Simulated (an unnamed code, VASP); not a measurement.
WSe2 in VASP and in the unnamed code

```xyz
3
Lattice="3.4811 0.0000 0.0000 -1.7406 2.7308 0.0000 0.0000 0.0000 6.8424" Properties=species:S:1:pos:R:3 pbc="T T T"
W     0.0000    0.0000    0.0000
Se    0.0000    1.8205    1.6460
Se    0.0000    1.8205    5.1964
```

Change from the starting cell: strain +e along x and -e along y +0.0500, strain +e along z and -e/2 along x and y -0.0233.

Alike in both runs: task single point; functional PBE; dispersion D3(BJ); k mesh 9 × 9 × 4; occupations gaussian, width 0.05 eV; no spin polarisation.

```csv
,VASP,unnamed code
version,VASP 6.6.1,unnamed code
potentials or method,"VASP PAW PBE potentials, release 64 (W_sv, Se)","scalar-relativistic, plane waves, PAW"
plane-wave cutoff (eV),520,420
valence electrons in the cell,26,46
```

|  | VASP | unnamed code | unnamed code less VASP |
| --- | --- | --- | --- |
| gap on the k mesh at the Fermi level (eV) | 1.19 | 1.20 | +0.009 |
| least direct gap on the mesh (eV) | 1.43 | 1.43 | +0.004 |
| pressure (GPa) | 2.0 | 1.7 | -0.32 |
| traceless stress, the component that is largest in VASP (GPa) | -8.55 | -8.51 | +0.047 |
| rms of the force components (eV/Å) | 0.456 | 0.440 | -0.0157 |

Atom by atom the forces differ by 0.024 eV/Å (rms over components). VASP's potentials hold 26 valence electrons a cell and the unnamed code's 46, so a difference there can come from the potentials and not from the codes.

Spin-orbit coupling is off throughout.

How long it took:

- unnamed code: 22 s of wall time on 1 thread of an Arm Neoverse N1, started by `dft run input.yaml --threads 1 --pin off --max-ram 2048MiB --backend cpu --events-out ev --progress --plain --runs-dir out`.

Each run was timed once on a host shared with other jobs, which can slow it. A time includes anything else that the run computed. The unnamed code was a development build.
